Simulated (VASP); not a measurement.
Crystal: AlC.

```
Al C
1.0
     0.00000    2.47398    2.47398
     2.47398    0.00000    2.47398
     2.47398    2.47398    0.00000
Al C
1 1
Direct
  0.00000 0.00000 0.00000
  0.25000 0.25000 0.25000
```

The cell was generated, and may not be a known phase.

* Program: VASP 6.6.1
* Task: relaxation of cell and atoms
* Functional: PBE
* Potentials or basis: VASP PAW PBE potentials, release 64 (Al, C)
* Cutoff: 600 eV
* k mesh: 6 × 6 × 6
* Occupations: gaussian, width 0.1 eV
* Spin: no spin polarisation

At the start: pressure -17.3 GPa; volume 15.14 Å³/atom.

How do energy, volume and symmetry change on relaxing?

Over 3 steps the energy falls by 158.7 meV/atom and the volume is 12.61 Å³/atom (-16.7 %); space group F-43m (No. 216, to 0.1 Å) before and after.

Step by step:
| step | energy change (eV) | largest force (eV/Å) | pressure (GPa) | volume (Å³) |
| --- | --- | --- | --- | --- |
| 1 | 0.0000 | 0.0000 | -17.27 | 30.28 |
| 2 | -0.2721 | 0.0000 | 9.83 | 23.68 |
| 3 | -0.3174 | 0.0000 | 0.05 | 25.23 |

Final structure:
```xyz
2
Lattice="0.0000 2.3277 2.3277 2.3277 0.0000 2.3277 2.3277 2.3277 0.0000" Properties=species:S:1:pos:R:3 pbc="T T T"
Al    0.0000    0.0000    0.0000
C     1.1639    1.1639    1.1639
```

Caveat: the k points lie up to 0.39 Å⁻¹ apart in the final cell, too coarse for converged energies and pressures of a metal; the volume moved by over 15 % at a fixed basis, so the end points are rough; an odd number of electrons without spin polarisation forces a metal; a magnetic or distorted state may lie lower.

Run time: the PBE cell relaxation behind this (2 atoms in its input) took 19 s on one MPI rank of Intel Xeon 8481C. The command was `mpirun -np 1 vasp_std > vasp.out`. The host was shared with other jobs.
